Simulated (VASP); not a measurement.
Input of a VASP 6.6.1 run:

The input INCAR:

```
SYSTEM = W
ALGO = Normal ; EDIFF = 1E-6
EDIFFG = -0.02 ; ENCUT = 520
GGA = PE ; IBRION = 2
ISIF = 2 ; ISMEAR = -1
KPAR = 4 ; LASPH = .TRUE.
LCHARG = .FALSE. ; LREAL = .FALSE.
LWAVE = .FALSE. ; NELM = 100
NSW = 80 ; PREC = Accurate
SIGMA = 0.05
```

The input KPOINTS:

```
k-points
0
G
  9 9 9
  0 0 0
```

Contents of POSCAR:

```
W
1.0
    5.0830000000      0.0000000000      0.0000000000
    0.0000000000      5.0830000000      0.0000000000
    0.0000000000      0.0000000000      4.9813400000
W
8
Direct
    0.0000000000      0.0000000000      0.0000000000
    0.5000000000      0.5000000000      0.5000000000
    0.0000000000      0.5000000000      0.2500000000
    0.0000000000      0.5000000000      0.7500000000
    0.2500000000      0.0000000000      0.5000000000
    0.7500000000      0.0000000000      0.5000000000
    0.5000000000      0.7500000000      0.0000000000
    0.5000000000      0.2500000000      0.0000000000
```

Potentials or basis: VASP PAW PBE potentials, release 64 (W_sv).

The run is started by

```bash
$ cat potpaw_PBE.64/W_sv/POTCAR > POTCAR
$ mpirun -np 4 vasp_std > vasp.out
```

Question: What does it give for the energy gained by relaxing?

Answer: 0.0 meV/atom.

Question: What does it give for the band gap on the k mesh?

Answer: Zero (bands 56 and 57 overlap by 0.80 eV).

Final structure:
```yaml
crystal:
  lattice:
    - [5.08300, 0.00000, 0.00000]
    - [0.00000, 5.08300, 0.00000]
    - [0.00000, 0.00000, 4.98134]
  atoms:
    - { symbol: W, position: [0.00000, 0.00000, 0.00000] }
    - { symbol: W, position: [0.50000, 0.50000, 0.50000] }
    - { symbol: W, position: [0.00000, 0.50000, 0.25000] }
    - { symbol: W, position: [0.00000, 0.50000, 0.75000] }
    - { symbol: W, position: [0.25010, 0.00000, 0.50000] }
    - { symbol: W, position: [0.74990, 0.00000, 0.50000] }
    - { symbol: W, position: [0.50000, 0.75010, 0.00000] }
    - { symbol: W, position: [0.50000, 0.24990, 0.00000] }
```

Caveat: the cell differs from its parent crystal (z stretched by -2 %); spin-orbit coupling is left out, which moves the levels of the heavy elements.

The PBE relaxation behind this (8 atoms in its input) took 4.9 min of wall time on 4 MPI ranks of Intel Xeon 6975P-C (Granite Rapids). The host was shared, so the time is rough.
